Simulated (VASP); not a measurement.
Input of a VASP 6.6.1 run:

Contents of INCAR:

```
SYSTEM = ZnSe
PREC = Accurate ; ENCUT = 400
EDIFF = 1E-6 ; ISMEAR = 0
SIGMA = 0.02 ; LREAL = .False.
LASPH = .True. ; NELM = 120
ALGO = Normal ; ISIF = 2
LWAVE = .False. ; LCHARG = .False.
LDIPOL = .True. ; IDIPOL = 3
DIPOL = 0.5 0.5 0.500 ; GGA = PE
IVDW = 12 ; NBANDS = 16
GGA_COMPAT = .False. ; NELMDL = -8
```

KPOINTS

```
regular mesh
0
Gamma
  9 9 1
  0 0 0
```

POSCAR

```
ZnSe
1.0
    4.1370000000      0.0000000000      0.0000000000
   -2.0685000000      3.5827470954      0.0000000000
    0.0000000000      0.0000000000     28.0000000000
Zn Se
1 1
Direct
    0.3333333333      0.6666666667      0.5025535714
    0.6666666667      0.3333333333      0.4974464286
```

Potentials or basis: VASP PAW PBE potentials, release 64 (Zn, Se).

Command:

```sh
$ cat potpaw_PBE.64/Zn/POTCAR potpaw_PBE.64/Se/POTCAR > POTCAR
$ mpirun -np 1 vasp_std > vasp.out
```

Estimate the dispersion energy per atom.

-0.130 eV.

Predict the largest force.

0.008 eV/Å.

What does it give for the band gap on the k mesh?

1.57 eV (least direct gap 1.67 eV).

Forces in eV/Å, atoms in the order of the input:
```
Zn   0.000  0.000 -0.008
Se   0.000  0.000  0.008
```

Timing: the PBE+D3(BJ) single point behind this (2 atoms in its input) took 87 s of wall time on one MPI rank of Intel Xeon (Emerald Rapids). The host was shared, so the time is rough.
